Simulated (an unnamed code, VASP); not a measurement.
## One calculation of GaAs, two programs

```
CELL_PARAMETERS angstrom
0.00000 2.81667 2.87196
2.81667 0.00000 2.87196
2.81667 2.81667 0.00000
ATOMIC_POSITIONS crystal
Ga 0.00000 0.00000 0.00000
As 0.25000 0.25000 0.25000
```

Alike in both runs: task single point; functional PBEsol; k mesh 10 × 10 × 10; no spin polarisation.

```csv
,VASP,unnamed code
version,VASP 6.6.1,unnamed code
potentials or method,"VASP PAW PBE potentials, release 64 (Ga_d, As)","scalar-relativistic, plane waves, PAW"
plane-wave cutoff (eV),500,420
occupations,"gaussian, width 0.01 eV",fixed
valence electrons in the cell,18,28
```

VASP gave:

* gap on the k mesh at the Fermi level (eV): 0.35
* least direct gap on the mesh (eV): 0.35
* pressure (GPa): -0.3
* traceless stress, the component that is largest in VASP (GPa): -0.81

Problem. Which values does the unnamed code return?

Solution. gap on the k mesh at the Fermi level (eV): 0.34; least direct gap on the mesh (eV): 0.34; pressure (GPa): -0.4; traceless stress, the component that is largest in VASP (GPa): -0.81.

VASP's potentials were made for PBE, not for PBEsol. VASP's potentials hold 18 valence electrons a cell and the unnamed code's 28, so a difference there can come from the potentials and not from the codes.

Run times:

- unnamed code: 1.1 s of wall time on 4 threads of an AMD EPYC 9R45 (Zen 5), started by `dft run input.yaml --threads 4 --pin off --max-ram 8192MiB --backend cpu --events-out ev --progress --plain --runs-dir out`.

Each time is that of a single run on a host shared with other jobs, which can slow it. A run may also have computed things that aren't shown. The unnamed code was a development build. These times show the scale of the cost.
